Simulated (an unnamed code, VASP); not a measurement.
Two plane-wave programs on YSe2

Contents of POSCAR:

```
YSe2
1.0
   -2.0425305596      2.8400859590      6.6755306718
    2.0425305596     -2.8400859590      6.6755306718
    2.0425305596      2.8400859590     -6.6755306718
Y Se
2 4
Direct
    0.8492217984      0.8492217984      0.0000000000
    0.1507782016      0.1507782016      0.0000000000
    0.7065929742      0.2065929742      0.5000000000
    0.2934070258      0.7934070258      0.5000000000
    0.7897068767      0.5000000000      0.2897068767
    0.2102931233      0.5000000000      0.7102931233
```

File INCAR.step1:

```
SYSTEM = YSe2
PREC = Accurate
ENCUT = 520
EDIFF = 1E-5
ISMEAR = 0
SIGMA = 0.01
LREAL = .False.
LASPH = .True.
NELM = 60
ALGO = Normal
ISIF = 2
LWAVE = .True.
LCHARG = .False.
NBANDS = 32
GGA = PE
KPAR = 4
```

File INCAR.step2:

```
SYSTEM = YSe2
PREC = Accurate
ENCUT = 520
EDIFF = 1E-6
ISMEAR = 0
SIGMA = 0.01
LREAL = .False.
LASPH = .True.
NELM = 60
ALGO = Normal
ISIF = 2
LWAVE = .False.
LCHARG = .False.
GGA = PE
LHFCALC = .True.
HFSCREEN = 0.2079
PRECFOCK = Fast
NBANDS = 32
ISTART = 1
KPAR = 4
```

The input KPOINTS:

```
regular mesh
0
Gamma
  4 4 4
  0 0 0
```

Input for the unnamed code:

```yaml
crystal:
  lattice:
    - [-2.0425305596, 2.840085959, 6.6755306718]
    - [2.0425305596, -2.840085959, 6.6755306718]
    - [2.0425305596, 2.840085959, -6.6755306718]
  atoms:
    - { symbol: "Y", position: [0.8492217984, 0.8492217984, 0.0] }
    - { symbol: "Y", position: [0.1507782016, 0.1507782016, 0.0] }
    - { symbol: Se, position: [0.7065929742, 0.2065929742, 0.5] }
    - { symbol: Se, position: [0.2934070258, 0.7934070258, 0.5] }
    - { symbol: Se, position: [0.7897068767, 0.5, 0.2897068767] }
    - { symbol: Se, position: [0.2102931233, 0.5, 0.7102931233] }
kpoints:
  mp_grid: { grid: [4, 4, 4] }
  band_path:
    path:
      - [0.0, 0.0, 0.0]
      - [0.5, 0.5, -0.5]
      - [0.2734048328, 0.7265951672, -0.2734048328]
      - [-0.2734048328, 0.2734048328, 0.2734048328]
      - [0.295251334, -0.295251334, 0.295251334]
      - [0.704748666, 0.295251334, -0.295251334]
      - [0.0, 0.5, 0.0]
      - [0.25, 0.25, 0.25]
      - [0.5, 0.0, 0.0]
      - [0.2362010672, -0.2362010672, 0.2362010672]
      - [0.247396, -0.25, 0.25]
    npoints: 1
hamiltonian:
  xc: hse06
scf:
  occupations: { method: fixed }
  n_extra_bands: 5
output:
  forces: true
  stress: true
  eigenvalues: true
```

Alike in both runs: task single point; functional HSE06; k mesh 4 × 4 × 4; no spin polarisation.

```csv
,VASP,unnamed code
version,VASP 6.6.1,unnamed code
potentials or method,"VASP PAW PBE potentials, release 64 (Y_sv, Se)","plane waves, PAW"
plane-wave cutoff (eV),520,420
occupations,"gaussian, width 0.01 eV",fixed
valence electrons in the cell,46,86
```

|  | VASP | unnamed code | unnamed code less VASP |
| --- | --- | --- | --- |
| gap on the k mesh at the Fermi level (eV) | 1.05 | 1.04 | -0.009 |
| pressure (GPa) | -0.6 | -0.4 | +0.18 |
| traceless stress, the component that is largest in VASP (GPa) | -0.09 | -0.07 | +0.023 |
| rms of the force components (eV/Å) | 0.054 | 0.044 | -0.0099 |

Atom by atom the forces differ by 0.011 eV/Å (rms over components). VASP's potentials hold 46 valence electrons a cell and the unnamed code's 86, so a difference there can come from the potentials and not from the codes. The unnamed code's warnings: stress exchange threshold loose, stress scf threshold loose.

The k mesh is coarse, so the values compare programs but aren't converged.

How long it took:

|  | unnamed code | VASP |
| --- | --- | --- |
| wall time | 242 s | not given |
| run on | 4 threads | 4 cores (one MPI rank each) |
| processor | Arm Neoverse V1 | Intel Xeon 6975P-C (Granite Rapids) |
| launch command | `dft run input.yaml --threads 4 --pin off --max-ram 4608MiB --backend cpu --events-out ev --progress --plain --runs-dir out` | `mpirun -np 4 vasp_std > vasp.out` |

Each run was timed once on a host shared with other jobs, which can slow it. A run may also have computed things that aren't shown. The unnamed code was a development build.
